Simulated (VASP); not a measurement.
# YB (R-3m) in VASP: single point with PBE

Aim: the single point of YB with PBE.

All numbers are computed with VASP 6.6.1; they aren't measurements. Logs are shortened: lines on timing, memory, paths and dates and some standing lists are left out, and cuts for length are marked.

### 1 The cell of the first run

It takes space group R-3m (No. 166, trigonal). Conventional cell: a = 3.612 Å, b = 3.612 Å, c = 10.123 Å, α = 90.00°, β = 90.00°, γ = 120.00°. Within 3.7 Å of Y (site symmetry -3m) lie 6 B at 2.68 Å and 6 Y at 3.61 Å. B (site symmetry -3m) has 6 Y at 2.68 Å and 6 B at 3.61 Å within 3.7 Å.

### 2 Single point, PBE

Contents of INCAR:

```
PREC = Accurate
ENCUT = 500
EDIFF = 1E-6
ISMEAR = 0
SIGMA = 0.1
LREAL = False
LASPH = True
NELM = 120
ALGO = Normal
ISIF = 2
LWAVE = False
LCHARG = False
GGA = PE
NBANDS = 14
GGA_COMPAT = False
```

Contents of KPOINTS:

```
Automatic mesh
0
Gamma
  9 9 9
```

Contents of POSCAR:

```
YB
1.0
    1.8058479147      1.0426067797      3.3744950950
   -1.8058479147      1.0426067797      3.3744950950
    0.0000000000     -2.0852135594      3.3744950950
Y B
1 1
Direct
    0.5000000000      0.5000000000      0.5000000000
    0.0000000000      0.0000000000      0.0000000000
```

Potentials or basis: VASP PAW PBE potentials, release 64 (Y_sv, B).

Run with:

```sh
> cat potpaw_PBE.64/Y_sv/POTCAR potpaw_PBE.64/B/POTCAR > POTCAR
> mpirun -np 1 vasp_std > vasp.out
```

OUTCAR:

```text
PREC = Accurate
   ENCUT = 500
   EDIFF = 1E-6
   ISMEAR = 0
   LREAL = False
   LASPH = True
   NELM = 120
   ISIF = 2
   GGA = PE

 ion  position               nearest neighbor table
   1  0.500  0.500  0.500-   2 2.68   2 2.68   2 2.68   2 2.68   2 2.68   2 2.68
   2  0.000  0.000  0.000-   1 2.68   1 2.68   1 2.68   1 2.68   1 2.68   1 2.68

  LATTYP: Found a trigonal (rhomboedric) cell.
 ALAT       =     3.9667786344
 COS(alpha) =     0.5855077555

  Lattice vectors:

 A1 = (   1.8058479147,   1.0426067797,   3.3744950950)
 A2 = (  -1.8058479147,   1.0426067797,   3.3744950950)
 A3 = (   0.0000000000,  -2.0852135594,   3.3744950950)

Analysis of symmetry for initial positions (statically):
=====================================================================
 Subroutine PRICEL returns:
 Original cell was already a primitive cell.

 Routine SETGRP: Setting up the symmetry group for a
 trigonal (rhombohedral) supercell.

 Subroutine GETGRP returns: Found 12 space group operations
 (whereof 12 operations were pure point group operations)
 out of a pool of 12 trial point group operations.

The static configuration has the point symmetry D_3d.

Analysis of symmetry for dynamics (positions and initial velocities):
=====================================================================
 Subroutine PRICEL returns:
 Original cell was already a primitive cell.

 Routine SETGRP: Setting up the symmetry group for a
 trigonal (rhombohedral) supercell.

 Subroutine GETGRP returns: Found 12 space group operations
 (whereof 12 operations were pure point group operations)
 out of a pool of 12 trial point group operations.

The dynamic configuration has the point symmetry D_3d.

 Subroutine INISYM returns: Found 12 space group operations
 (whereof 12 operations are pure point group operations),
 and found     1 'primitive' translations

----------------------------------------------------------------------------------------

                                     Primitive cell

  volume of cell :      38.1208

  direct lattice vectors                    reciprocal lattice vectors
     1.805847915  1.042606780  3.374495095     0.276878244  0.159855729  0.098780210
    -1.805847915  1.042606780  3.374495095    -0.276878244  0.159855729  0.098780210
     0.000000000 -2.085213559  3.374495095     0.000000000 -0.319711458  0.098780210

  length of vectors
     3.966778634  3.966778634  3.966778634     0.334623589  0.334623589  0.334623589

  position of ions in fractional coordinates (direct lattice)
     0.500000000  0.500000000  0.500000000
     0.000000000  0.000000000  0.000000000

  ion indices of the primitive-cell ions
   primitive index   ion index
                 1           1
                 2           2

----------------------------------------------------------------------------------------

 KPOINTS: Automatic mesh

Automatic generation of k-mesh.
 Grid dimensions read from file:
 generate k-points for:    9    9    9

 Generating k-lattice:

  Cartesian coordinates                     Fractional coordinates (reciprocal lattice)
     0.030764249  0.017761748  0.010975579     0.111111111  0.000000000  0.000000000
    -0.030764249  0.017761748  0.010975579     0.000000000  0.111111111  0.000000000
     0.000000000 -0.035523495  0.010975579     0.000000000  0.000000000  0.111111111

  Length of vectors
     0.037180399  0.037180399  0.037180399

  Shift w.r.t. Gamma in fractional coordinates (k-lattice)
     0.000000000  0.000000000  0.000000000

 Subroutine IBZKPT returns following result:
 ===========================================

 Found     85 irreducible k-points:

 Following reciprocal coordinates:
            Coordinates               Weight
  0.000000  0.000000  0.000000      1.000000
  0.111111 -0.000000 -0.000000      6.000000
  0.222222  0.000000 -0.000000      6.000000
  0.333333  0.000000 -0.000000      6.000000
  0.444444  0.000000 -0.000000      6.000000
  0.111111  0.111111 -0.000000      6.000000
[... 16 lines left out ...]
 -0.333333  0.333333  0.000000      6.000000
  0.444444  0.444444 -0.000000      6.000000
 [... further k-points ...]
   k-points           NKPTS =     85   k-points in BZ     NKDIM =     85   number of bands    NBANDS=     14
   number of dos      NEDOS =    301   number of ions     NIONS =      2
   total plane-waves  NPLWV =  27000
   dimension x,y,z NGX =    30 NGY =   30 NGZ =   30
   dimension x,y,z NGXF=    60 NGYF=   60 NGZF=   60
   ions per type =               1   1
   NGX,Y,Z   is equivalent  to a cutoff of  12.57, 12.57, 12.57 a.u.
   NGXF,Y,Z  is equivalent  to a cutoff of  25.15, 25.15, 25.15 a.u.
 SYSTEM =  unknown system
   PREC   = accura    normal or accurate (medium, high low for compatibility)
   ISTART =      0    job   : 0-new  1-cont  2-samecut
   ICHARG =      2    charge: 1-file 2-atom 10-const
   ISPIN  =      1    spin polarized calculation?
   LNONCOLLINEAR =      F non collinear calculations
   LSORBIT =      F    spin-orbit coupling
   LASPH  =      T    aspherical Exc in radial PAW
   ENCUT  =  500.0 eV  36.75 Ry    6.06 a.u.   7.23  7.23  7.23*2*pi/ulx,y,z
   NELM   =    120;   NELMIN=  2; NELMDL= -5     # of ELM steps
   EDIFF  = 0.1E-05   stopping-criterion for ELM
   LREAL  =      F    real-space projection
   EDIFFG = 0.1E-04   stopping-criterion for IOM
   NSW    =      0    number of steps for IOM
   IBRION =     -1    ionic relax: 0-MD 1-quasi-New 2-CG
   NFREE  =      0    steps in history (QN), initial steepest desc. (CG)
   ISIF   =      2    stress and relaxation
   ISYM   =      2    0-nonsym 1-usesym 2-fastsym
   POTIM  = 0.5000    time-step for ionic-motion
   TEBEG  =    0.0;   TEEND  =   0.0 temperature during run
   PSTRESS=    0.0 pullay stress
   NELECT =      14.0000    total number of electrons
   NUPDOWN=      -1.0000    fix difference up-down
   EMIN   =  10.00;   EMAX   =-10.00  energy-range for DOS
   EFERMI =   0.00;   METHOD = LEGACY
   ISMEAR =     0;   SIGMA  =   0.10  broadening in eV -4-tet -1-fermi 0-gaus
   EFERMI_NEDOS =   21; number of points for ismear=-14 and -15
   IALGO  =     38    algorithm
   IMIX   =      4    mixing-type and parameters
     AMIX     =   0.40;   BMIX     =  1.00
     AMIX_MAG =   1.60;   BMIX_MAG =  1.00
  volume/ion in A,a.u.               =      19.06       128.63
  Fermi-wavevector in a.u.,A,eV,Ry     =   1.172367  2.215452 18.700451  1.374444
  Thomas-Fermi vector in A             =   2.308797
   LORBIT       =      0    0 simple, 1 ext, 2 COOP (PROOUT), +10 PAW based schemes
   GGA     = PE    functional components
   LHFCALC =     F    Hartree Fock is set to
   AEXX    =    0.0000 exact exchange contribution
   IVDW    =     0    specifies the selected vdW correction
   LEPSILON=     F    determine dielectric tensor
   LRPA    =     F    only Hartree local field effects (RPA)
 non-spin polarized calculation
 Gauss-broadening in eV      SIGMA  =   0.10
  energy-cutoff  :      500.00
  volume of cell :       38.12
 maximum number of plane-waves:       990
 NGX is ok and might be reduce to    30

 number of electron      13.9999999 magnetization

 Free energy of the ion-electron system (eV)
  ---------------------------------------------------
  ext. energy  EPLUGINS =         0.00000000
  ---------------------------------------------------
  free energy    TOTEN  =       -12.56981699 eV

  energy without entropy =      -12.55871629  energy(sigma->0) =      -12.56426664

 E-fermi :   2.9305     XC(G=0): -10.1881

 val. band max:        2.9227865444   @ k =   0.4444   0.4444   0.3333
 cond. band min:       2.9312869922   @ k =   0.2222   0.0000  -0.0000
 fundamental gap:      0.0085004478
 Fermi energy:         2.9304811343

 k-point     1 :       0.0000    0.0000    0.0000
  band No.  band energies     occupation
      1     -38.4609      2.00000
      2     -18.3861      2.00000
      3     -18.2619      2.00000
      4     -18.2619      2.00000
      5      -4.4897      2.00000
      6       4.5328      0.00000
      7       4.9209      0.00000
      8       5.7975      0.00000
      9       5.7975      0.00000
     10       5.8301      0.00000
     11       5.8301      0.00000
     12       7.0094      0.00000
     13       7.0094      0.00000
     14      10.9447      0.00000

 k-point     2 :       0.1111   -0.0000   -0.0000
  band No.  band energies     occupation
      1     -38.4552      2.00000
      2     -18.3895      2.00000
      3     -18.3203      2.00000
      4     -18.2720      2.00000
      5      -4.2596      2.00000
      6       3.9814      0.00000
      7       4.4195      0.00000
      8       4.9050      0.00000
      9       5.1683      0.00000
     10       6.0977      0.00000
     11       6.3301      0.00000
     12       7.9985      0.00000
     13       8.1111      0.00000
     14      11.4144      0.00000

 k-point     3 :       0.2222    0.0000   -0.0000
  band No.  band energies     occupation
      1     -38.4408      2.00000
      2     -18.4811      2.00000
      3     -18.3812      2.00000
      4     -18.2974      2.00000
      5      -3.6186      2.00000
      6       2.9313      0.99091
      7       2.9848      0.44197
      8       3.8910      0.00000
      9       5.7402      0.00000
     10       6.5953      0.00000
     11       6.8162      0.00000
     12       9.7027      0.00000
     13       9.7534      0.00000
     14      12.1985      0.00000
[... 324 lines left out ...]
 k-point    23 :      -0.3333    0.3333    0.0000
  band No.  band energies     occupation
      1     -38.4034      2.00000
      2     -18.6060      2.00000
      3     -18.5832      2.00000
      4     -18.4221      2.00000
      5      -1.9788      2.00000
      6       1.2669      2.00000
      7       2.1922      2.00000
      8       2.5703      2.00000
      9       6.7700      0.00000
     10       8.1874      0.00000
     11       8.4030      0.00000
     12      10.0161      0.00000
     13      11.5654      0.00000
     14      13.4206      0.00000

 k-point    24 :       0.4444    0.4444   -0.0000
  band No.  band energies     occupation
      1     -38.4070      2.00000
      2     -18.7035      2.00000
      3     -18.4778      2.00000
      4     -18.3962      2.00000
      5      -2.7479      2.00000
      6       1.9787      2.00000
      7       3.1865      0.00029
      8       4.0453      0.00000
      9       4.7535      0.00000
     10       7.9545      0.00000
     11       8.7377      0.00000
     12       9.3831      0.00000
     13      11.1606      0.00000
     14      11.5723      0.00000

 [... further k-points ...]
[... 5 lines left out ...]
  --------------------------------------------------------------------------------------
  -------------------------------------------------------------------------------------
  Total       -0.0254287     -0.0254287     -0.0332362      0.0000000      0.0000000      0.0000000
  in kB       -1.0687416     -1.0687416     -1.3968854      0.0000000      0.0000000      0.0000000
  external PRESSURE =      -1.1781229 kB  Pullay stress =       0.0000000 kB

 VOLUME and BASIS-vectors are now :
 -----------------------------------------------------------------------------
  energy-cutoff  :      500.00
  volume of cell :       38.12
      direct lattice vectors                 reciprocal lattice vectors
     1.805847915  1.042606780  3.374495095     0.276878244  0.159855729  0.098780210
    -1.805847915  1.042606780  3.374495095    -0.276878244  0.159855729  0.098780210
     0.000000000 -2.085213559  3.374495095     0.000000000 -0.319711458  0.098780210

 POSITION                                       TOTAL-FORCE (eV/Angst)
 -----------------------------------------------------------------------------------
      0.00000      0.00000      5.06174         0.000000      0.000000      0.000000
      0.00000      0.00000      0.00000        -0.000000     -0.000000     -0.000000
 -----------------------------------------------------------------------------------
    total drift:                               -0.000000      0.000000      0.000000

  FREE ENERGIE OF THE ION-ELECTRON SYSTEM (eV)
  ---------------------------------------------------
  free  energy   TOTEN  =       -12.5698169933 eV

  energy  without entropy=      -12.5587162941  energy(sigma->0) =      -12.56426664
```

Run time: 74 s. Hardware: 1 thread of AMD EPYC (Zen 3), shared host; peak memory 0.19 GiB.

Results:

| Property | Result |
| --- | --- |
| Free energy | -12.5698 eV |
| Pressure | -0.1 GPa |
| Band gap on the k mesh | zero (bands 7 and 8 overlap by 2.45 eV) |
